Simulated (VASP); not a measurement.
Wanted: the native input for a VASP 6.6.1 run.

```
Task                   : electric field gradients
Functional             : PBEsol
Potentials or basis    : VASP PAW PBE potentials, release 64 (Os)
Cutoff                 : 520 eV
k mesh                 : 14 × 14 × 14
Occupations            : fermi-dirac, width 0.05 eV
Spin                   : no spin polarisation
Dipole correction      : no
Further INCAR settings : ALGO = Normal; EDIFF = 1e-08; NBANDS = 10
```

The structure of Os lies in POSCAR:

```
Os
1.0
    0.0583500000      1.9741750000      1.9741750000
    1.9741750000      0.0583500000      1.9741750000
    1.9741750000      1.9741750000      0.0583500000
Os
1
Direct
    0.0000000000      0.0000000000      0.0000000000
```

This cell differs from its parent crystal: equal xy, yz and zx shear strains of +3 %.

These files were run (other wordings do the same):

INCAR

```
PREC = Accurate
ENCUT = 520
EDIFF = 1E-8
ISMEAR = -1
SIGMA = 0.05
LREAL = F
LASPH = T
NELM = 120
ALGO = Normal
ISIF = 2
LWAVE = F
LCHARG = F
GGA = PS
LEFG = T
NBANDS = 10
GGA_COMPAT = F
```

KPOINTS

```
Automatic mesh
0
Gamma
  14 14 14
```

Potentials or basis: VASP PAW PBE potentials, release 64 (Os).

Launch:

```bash
$ cat potpaw_PBE.64/Os/POTCAR > POTCAR
$ mpirun -np 1 vasp_std > vasp.out
```

It gave:

```json
{"Pressure": "-18.8 GPa", "Band gap on the k mesh": "zero (bands 4 and 5 overlap by 3.55 eV)", "Largest electric field gradient by atom": "Os +95.5 V/Å²"}
```

Caveat: the cell differs from its parent crystal (equal xy, yz and zx shear strains of +3 %); the cell stands under tension; without QUAD_EFG the Cq values of the log hold for a quadrupole moment of 1 mb, not for the nuclei; the PAW data sets were made with another functional, which shifts forces and pressure a little; spin-orbit coupling is left out, which moves the levels of the heavy elements.

It took 20 s on 1 thread of Intel Xeon 8481C, with other jobs on the host, peak memory 0.18 GiB.
